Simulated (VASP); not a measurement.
# Ni in VASP: further runs

The runs below take Ni through single point, with PBE.

All numbers are computed with VASP 6.6.1; they aren't measurements. Logs are shortened: lines on timing, memory, paths and dates and some standing lists are left out, and cuts for length are marked.

## (1) The cell of the first run

The typed cell holds 3 atoms: a = 4.214 Å, b = 5.960 Å, c = 2.459 Å, α = 90.00°, β = 148.99°, γ = 90.00°.

## (2) Single point, PBE, collinear spin, ferromagnetic start

File INCAR:

```
PREC = Accurate ; ENCUT = 520
EDIFF = 1E-7 ; ISMEAR = 0
SIGMA = 0.1 ; LREAL = False
LASPH = True ; NELM = 150
ALGO = Normal ; ISIF = 2
LWAVE = False ; LCHARG = False
ISPIN = 2 ; MAGMOM = 0.75 0.75 0.75
LORBIT = 11 ; LMAXMIX = 4
GGA = PE ; NBANDS = 26
ISYM = 0 ; KPAR = 4
```

File KPOINTS:

```
regular mesh
0
Gamma
  8 6 26
```

File POSCAR:

```
Ni
1.0
    4.2142064834     -0.0000000153     -0.0006942430
   -0.0000000216      5.9597880385     -0.0002623622
   -2.1073137298     -0.0000562398      1.2670719468
Ni
3
Direct
    0.0000000000      0.0000000000      0.0000000000
    0.3333333333      0.6666666667      0.0000000000
    0.6666666667      0.3333333333      0.0000000000
```

Potentials or basis: VASP PAW PBE potentials, release 64 (Ni).

On the command line:

```
$ cat potpaw_PBE.64/Ni/POTCAR > POTCAR
$ mpirun -np 4 vasp_std > vasp.out
```

OUTCAR:

```text
PREC = Accurate
   ENCUT = 520
   EDIFF = 1E-7
   ISMEAR = 0
   LREAL = False
   LASPH = True
   NELM = 150
   ISIF = 2
   ISPIN = 2
   LORBIT = 11
   GGA = PE
   ISYM = 0

 ion  position               nearest neighbor table
   1  0.000  0.000  0.000-   2 2.43   3 2.43   3 2.46   2 2.46   3 2.46   2 2.46
   2  0.333  0.667  0.000-   1 2.43   3 2.43   1 2.46   3 2.46   1 2.46   3 2.46
   3  0.667  0.333  0.000-   1 2.43   2 2.43   1 2.46   2 2.46   1 2.46   2 2.46

IMPORTANT INFORMATION: All symmetrisations will be switched off!
NOSYMM: (Re-)initialisation of all symmetry stuff for point group C_1.

----------------------------------------------------------------------------------------

                                     Primitive cell

  volume of cell :      31.8148

  direct lattice vectors                    reciprocal lattice vectors
     4.214206483 -0.000000015 -0.000694243     0.237357629  0.000017379  0.394758161
    -0.000000022  5.959788039 -0.000262362     0.000000002  0.167791203  0.000007451
    -2.107313730 -0.000056240  1.267071947     0.000130051  0.000034753  0.789437461

  length of vectors
     4.214206541  5.959788044  2.458910832     0.460622025  0.167791203  0.789437472

  position of ions in fractional coordinates (direct lattice)
     0.000000000  0.000000000  0.000000000
     0.333333333  0.666666667  0.000000000
     0.666666667  0.333333333  0.000000000

  ion indices of the primitive-cell ions
   primitive index   ion index
                 1           1
                 2           2
                 3           3

----------------------------------------------------------------------------------------

 KPOINTS: regular mesh

Automatic generation of k-mesh.
 Grid dimensions read from file:
 generate k-points for:    8    6   26

 Generating k-lattice:

  Cartesian coordinates                     Fractional coordinates (reciprocal lattice)
     0.029669704  0.000002172  0.049344770     0.125000000 -0.000000000  0.000000000
     0.000000000  0.027965200  0.000001242    -0.000000000  0.166666667  0.000000000
     0.000005002  0.000001337  0.030362979     0.000000000  0.000000000  0.038461538

  Length of vectors
     0.057577753  0.027965200  0.030362980

  Shift w.r.t. Gamma in fractional coordinates (k-lattice)
     0.000000000  0.000000000  0.000000000

 Subroutine IBZKPT returns following result:
 ===========================================

 Found    628 irreducible k-points:

 Following reciprocal coordinates:
            Coordinates               Weight
  0.000000  0.000000  0.000000      1.000000
  0.125000  0.000000  0.000000      2.000000
  0.250000  0.000000  0.000000      2.000000
  0.375000  0.000000 -0.000000      2.000000
  0.500000  0.000000  0.000000      1.000000
  0.000000  0.166667  0.000000      2.000000
[... 16 lines left out ...]
  0.125000  0.500000 -0.000000      2.000000
  0.250000  0.500000 -0.000000      2.000000
 [... further k-points ...]
   k-points           NKPTS =    628   k-points in BZ     NKDIM =    628   number of bands    NBANDS=     26
   number of dos      NEDOS =    301   number of ions     NIONS =      3
   total plane-waves  NPLWV =  27648
   dimension x,y,z NGX =    32 NGY =   48 NGZ =   18
   dimension x,y,z NGXF=    64 NGYF=   96 NGZF=   36
   ions per type =               3
   NGX,Y,Z   is equivalent  to a cutoff of  12.62, 13.39, 12.17 a.u.
   NGXF,Y,Z  is equivalent  to a cutoff of  25.25, 26.78, 24.34 a.u.
 SYSTEM =  unknown system
   PREC   = accura    normal or accurate (medium, high low for compatibility)
   ISTART =      0    job   : 0-new  1-cont  2-samecut
   ICHARG =      2    charge: 1-file 2-atom 10-const
   ISPIN  =      2    spin polarized calculation?
   LNONCOLLINEAR =      F non collinear calculations
   LSORBIT =      F    spin-orbit coupling
   LASPH  =      T    aspherical Exc in radial PAW
   ENCUT  =  520.0 eV  38.22 Ry    6.18 a.u.   7.84 11.08  4.57*2*pi/ulx,y,z
   NELM   =    150;   NELMIN=  2; NELMDL= -5     # of ELM steps
   EDIFF  = 0.1E-06   stopping-criterion for ELM
   LREAL  =      F    real-space projection
   EDIFFG = 0.1E-05   stopping-criterion for IOM
   NSW    =      0    number of steps for IOM
   IBRION =     -1    ionic relax: 0-MD 1-quasi-New 2-CG
   NFREE  =      0    steps in history (QN), initial steepest desc. (CG)
   ISIF   =      2    stress and relaxation
   ISYM   =      0    0-nonsym 1-usesym 2-fastsym
   POTIM  = 0.5000    time-step for ionic-motion
   TEBEG  =    0.0;   TEEND  =   0.0 temperature during run
   PSTRESS=    0.0 pullay stress
   NELECT =      30.0000    total number of electrons
   NUPDOWN=      -1.0000    fix difference up-down
   EMIN   =  10.00;   EMAX   =-10.00  energy-range for DOS
   EFERMI =   0.00;   METHOD = LEGACY
   ISMEAR =     0;   SIGMA  =   0.10  broadening in eV -4-tet -1-fermi 0-gaus
   EFERMI_NEDOS =   21; number of points for ismear=-14 and -15
   IALGO  =     38    algorithm
   IMIX   =      4    mixing-type and parameters
     AMIX     =   0.40;   BMIX     =  1.00
     AMIX_MAG =   1.60;   BMIX_MAG =  1.00
  volume/ion in A,a.u.               =      10.60        71.57
  Fermi-wavevector in a.u.,A,eV,Ry     =   1.605359  3.033689 35.064648  2.577179
  Thomas-Fermi vector in A             =   2.701718
   LORBIT       =     11    0 simple, 1 ext, 2 COOP (PROOUT), +10 PAW based schemes
   GGA     = PE    functional components
   LHFCALC =     F    Hartree Fock is set to
   AEXX    =    0.0000 exact exchange contribution
   IVDW    =     0    specifies the selected vdW correction
   LEPSILON=     F    determine dielectric tensor
   LRPA    =     F    only Hartree local field effects (RPA)
 spin polarized calculation
 Gauss-broadening in eV      SIGMA  =   0.10
  energy-cutoff  :      520.00
  volume of cell :       31.81
 maximum number of plane-waves:       874
   NGX = 15   NGY = 23   NGZ =  9

 number of electron      29.9999986 magnetization       1.8653169

 Free energy of the ion-electron system (eV)
  ---------------------------------------------------
  ext. energy  EPLUGINS =         0.00000000
  ---------------------------------------------------
  free energy    TOTEN  =       -16.38619121 eV

  energy without entropy =      -16.36042953  energy(sigma->0) =      -16.37331037

 E-fermi :   9.7412     XC(G=0): -13.4065

 val. band max:        9.7410048587   @ k =   0.0000  -0.3333   0.3077
 cond. band min:       9.7416049359   @ k =   0.3750  -0.1667   0.3462
 fundamental gap:      0.0006000772
 Fermi energy:         9.7412393506

 spin component 1

 k-point     1 :       0.0000    0.0000    0.0000
  band No.  band energies     occupation
      1       0.5530      1.00000
      2       4.0980      1.00000
      3       4.0980      1.00000
      4       7.0733      1.00000
      5       7.2170      1.00000
      6       7.2170      1.00000
[... 18 lines left out ...]
     25      34.1203      0.00000
     26      35.5527      0.00000

 k-point     2 :       0.1250    0.0000    0.0000
  band No.  band energies     occupation
      1       1.0823      1.00000
      2       4.4791      1.00000
      3       4.5046      1.00000
      4       6.7928      1.00000
      5       6.9119      1.00000
      6       6.9850      1.00000
[... 18 lines left out ...]
     25      33.7398      0.00000
     26      34.3129      0.00000

 k-point     3 :       0.2500    0.0000    0.0000
  band No.  band energies     occupation
      1       2.5490      1.00000
      2       5.0920      1.00000
      3       5.4218      1.00000
      4       6.0527      1.00000
      5       6.5546      1.00000
      6       6.7385      1.00000
[... 18 lines left out ...]
     25      32.0089      0.00000
     26      32.7733      0.00000

 k-point     4 :       0.3750    0.0000   -0.0000
  band No.  band energies     occupation
      1       4.3536      1.00000
      2       5.0493      1.00000
      3       5.5843      1.00000
      4       5.6038      1.00000
      5       6.7092      1.00000
      6       6.7093      1.00000
[... 18 lines left out ...]
     25      30.9031      0.00000
     26      31.0921      0.00000
[... 496 lines left out ...]
      1       1.6579      1.00000
      2       1.6579      1.00000
      3       4.7921      1.00000
      4       7.0535      1.00000
      5       7.0692      1.00000
      6       7.0692      1.00000
[... 18 lines left out ...]
     25      34.0877      0.00000
     26      35.3037      0.00000

 k-point    23 :       0.1250    0.5000   -0.0000
  band No.  band energies     occupation
      1       2.1511      1.00000
      2       2.1530      1.00000
      3       5.1084      1.00000
      4       6.7518      1.00000
      5       6.8493      1.00000
      6       6.8953      1.00000
[... 18 lines left out ...]
     25      32.0499      0.00000
     26      33.2075      0.00000

 k-point    24 :       0.2500    0.5000   -0.0000
  band No.  band energies     occupation
      1       3.4268      1.00000
      2       3.4542      1.00000
      3       5.7123      1.00000
      4       6.2737      1.00000
      5       6.3490      1.00000
      6       6.7794      1.00000
[... 18 lines left out ...]
     25      29.9481      0.00000
     26      31.0232      0.00000

 [... further k-points ...]

 spin component 2

 k-point     1 :       0.0000    0.0000    0.0000
  band No.  band energies     occupation
      1       0.5232      1.00000
      2       4.2322      1.00000
      3       4.2322      1.00000
      4       7.7792      1.00000
      5       7.7792      1.00000
      6       7.8224      1.00000
[... 18 lines left out ...]
     25      34.2271      0.00000
     26      35.6294      0.00000

 k-point     2 :       0.1250    0.0000    0.0000
  band No.  band energies     occupation
      1       1.0534      1.00000
      2       4.6246      1.00000
      3       4.6459      1.00000
      4       7.3217      1.00000
      5       7.4639      1.00000
      6       7.7185      1.00000
[... 18 lines left out ...]
     25      33.8270      0.00000
     26      34.2598      0.00000

 k-point     3 :       0.2500    0.0000    0.0000
  band No.  band energies     occupation
      1       2.5356      1.00000
      2       5.3104      1.00000
      3       5.6205      1.00000
      4       6.6540      1.00000
      5       7.1764      1.00000
      6       7.4183      1.00000
[... 18 lines left out ...]
     25      32.0977      0.00000
     26      32.7685      0.00000

 k-point     4 :       0.3750    0.0000   -0.0000
  band No.  band energies     occupation
      1       4.4723      1.00000
      2       5.3640      1.00000
      3       6.0587      1.00000
      4       6.2041      1.00000
      5       7.1067      1.00000
      6       7.2469      1.00000
[... 18 lines left out ...]
     25      31.0333      0.00000
     26      31.0723      0.00000
[... 496 lines left out ...]
      1       1.6327      1.00000
      2       1.6327      1.00000
      3       5.2287      1.00000
      4       7.6581      1.00000
      5       7.7780      1.00000
      6       7.7780      1.00000
[... 18 lines left out ...]
     25      33.9933      0.00000
     26      35.3626      0.00000

 k-point    23 :       0.1250    0.5000   -0.0000
  band No.  band energies     occupation
      1       2.1295      1.00000
      2       2.1305      1.00000
      3       5.5672      1.00000
      4       7.4194      1.00000
      5       7.4581      1.00000
      6       7.5498      1.00000
[... 18 lines left out ...]
     25      32.0935      0.00000
     26      33.2099      0.00000

 k-point    24 :       0.2500    0.5000   -0.0000
  band No.  band energies     occupation
      1       3.4528      1.00000
      2       3.4603      1.00000
      3       6.2384      1.00000
      4       6.7382      1.00000
      5       6.9495      1.00000
      6       7.3952      1.00000
[... 18 lines left out ...]
     25      29.9551      0.00000
     26      31.0579      0.00000

 [... further k-points ...]
[... 5 lines left out ...]
  --------------------------------------------------------------------------------------
  -------------------------------------------------------------------------------------
  Total        1.5985817      1.8268592      0.0157979     -0.3500053      0.0001974      0.0015958
  in kB       80.5038279     91.9997768      0.7955767    -17.6261046      0.0099422      0.0803626
  external PRESSURE =      57.7663938 kB  Pullay stress =       0.0000000 kB

 VOLUME and BASIS-vectors are now :
 -----------------------------------------------------------------------------
  energy-cutoff  :      520.00
  volume of cell :       31.81
      direct lattice vectors                 reciprocal lattice vectors
     4.214206483 -0.000000015 -0.000694243     0.237357629  0.000017379  0.394758161
    -0.000000022  5.959788039 -0.000262362     0.000000002  0.167791203  0.000007451
    -2.107313730 -0.000056240  1.267071947     0.000130051  0.000034753  0.789437461

 POSITION                                       TOTAL-FORCE (eV/Angst)
 -----------------------------------------------------------------------------------
      0.00000      0.00000      0.00000         0.000000     -0.000001     -0.000000
      1.40474      3.97319     -0.00041        -0.000120     -0.000011      0.000051
      2.80947      1.98660     -0.00055         0.000120      0.000012     -0.000051
 -----------------------------------------------------------------------------------
    total drift:                               -0.000000      0.000003     -0.000000

  FREE ENERGIE OF THE ION-ELECTRON SYSTEM (eV)
  ---------------------------------------------------
  free  energy   TOTEN  =       -16.3861912107 eV

  energy  without entropy=      -16.3604295297  energy(sigma->0) =      -16.37331037

 total charge

# of ion       s       p       d       tot
------------------------------------------
    1        0.509   0.522   8.328   9.358
    2        0.509   0.522   8.328   9.358
    3        0.509   0.522   8.328   9.358
--------------------------------------------------
tot          1.527   1.565  24.983  28.075

 magnetization (x)

# of ion       s       p       d       tot
------------------------------------------
    1       -0.006  -0.024   0.661   0.631
    2       -0.006  -0.024   0.661   0.631
    3       -0.006  -0.024   0.661   0.631
--------------------------------------------------
tot         -0.019  -0.073   1.984   1.892
```

It took 4.4 min on 4 MPI ranks of Intel Xeon Platinum 8559C (Emerald Rapids), shared host; peak memory 0.74 GiB.

Results:

```
Free energy                                           : -16.3862 eV
Pressure                                              : 5.8 GPa
Net moment                                            : 1.87 μB per cell
Site moments                                          : Ni +0.63 μB
Valence electrons inside the program's atomic spheres : Ni 9.36
```

Stress tensor (GPa, compression positive):
```
 8.05 -1.76  0.01
-1.76  9.20  0.00
 0.01  0.00  0.08
```

Caveat: the stress differs along the axes, from 0 to 9 GPa.

## (3) Single point, PBE, collinear spin, ferromagnetic start

This run uses another cell than the first one, of 10.70 Å³/atom.

File INCAR:

```
  PREC = Accurate
  ENCUT = 520
  EDIFF = 1E-6
  ISMEAR = 0
  SIGMA = 0.1
  LREAL = False
  LASPH = True
  NELM = 150
  ALGO = Normal
  ISIF = 2
  LWAVE = False
  LCHARG = False
  ISPIN = 2
  MAGMOM = 0.75 0.75 0.75
  LORBIT = 11
  LMAXMIX = 4
  GGA = PE
  NBANDS = 26
  ISYM = 0
  KPAR = 4
```

File KPOINTS:

```
Automatic mesh
0
Gamma
  8 6 26
```

File POSCAR:

```
Ni
1.0
    4.2142065406      0.0000000000      0.0000000000
    0.0000000000      5.9597880443      0.0000000000
   -2.1071032703      0.0000000000      1.2777088913
Ni
3
Direct
    0.0000000000      0.0000000000      0.0000000000
    0.3333333333      0.6666666667      0.0000000000
    0.6666666667      0.3333333333      0.0000000000
```

Potentials or basis: VASP PAW PBE potentials, release 64 (Ni).

On the command line:

```
$ cat potpaw_PBE.64/Ni/POTCAR > POTCAR
$ mpirun -np 4 vasp_std > vasp.out
```

Run time: 6.5 min. Hardware: 4 MPI ranks of Oxide Virtual Turin-like, shared host; peak memory 0.71 GiB.

The run converged. Its results:

- Free energy: -16.3841 eV
- Pressure: 4.0 GPa
- Net moment: 1.87 μB per cell
- Site moments: Ni +0.63 μB
- Valence electrons inside the program's atomic spheres: Ni 9.34

Stress tensor (GPa, compression positive):
```
 6.54 -2.10 -0.04
-2.10  7.94 -0.02
-0.04 -0.02 -2.50
```

Levels at points of the mesh, in eV from the Fermi level:
Spin up:
```
           k point  band 14  band 15  band 16  band 17  band 18  band 19
(0.00, 0.00, 0.00)    -1.16    -0.99    -0.99    -0.94    -0.94    11.19
(0.50, 0.00, 0.00)    -0.46    -0.42     1.55     1.55     2.28     6.70
(0.00, 0.50, 0.00)    -1.28    -1.28    -0.60    -0.56    -0.06     6.15
(0.50, 0.50, 0.00)    -0.57    -0.56    -0.53     2.32     2.32     5.45
(0.00, 0.00, 0.50)    -0.47    -0.43     1.90     1.90     2.86     7.38
(0.50, 0.00, 0.50)    -0.46    -0.42     1.55     1.55     2.28     6.70
(0.00, 0.50, 0.50)    -0.51    -0.51    -0.06     2.80     2.80     6.15
(0.50, 0.50, 0.50)    -0.57    -0.56    -0.53     2.32     2.32     5.45
```
Spin down:
```
           k point  band 10  band 11  band 12  band 13  band 14  band 15  band 16  band 17  band 18  band 19
(0.00, 0.00, 0.00)    -1.61    -1.46    -1.46    -0.76    -0.59    -0.27    -0.27    -0.21    -0.21    11.40
(0.50, 0.00, 0.00)    -1.40     0.04     0.10     0.10     0.36     0.44     1.94     1.94     2.25     7.01
(0.00, 0.50, 0.00)    -1.38    -1.38    -0.81    -0.81    -0.70    -0.70    -0.12     0.17     0.22     6.56
(0.50, 0.50, 0.00)    -0.62    -0.39    -0.39     0.02     0.19     0.19     0.21     2.64     2.64     5.89
(0.00, 0.00, 0.50)    -1.62     0.07     0.21     0.21     0.38     0.45     2.25     2.25     2.82     7.67
(0.50, 0.00, 0.50)    -1.40     0.04     0.10     0.10     0.36     0.44     1.94     1.94     2.25     7.01
(0.00, 0.50, 0.50)    -0.51    -0.51    -0.12     0.17     0.22     0.30     0.30     3.08     3.08     6.56
(0.50, 0.50, 0.50)    -0.62    -0.39    -0.39     0.02     0.19     0.19     0.21     2.64     2.64     5.89
```

Caveat: the stress differs along the axes, from -3 to 8 GPa.
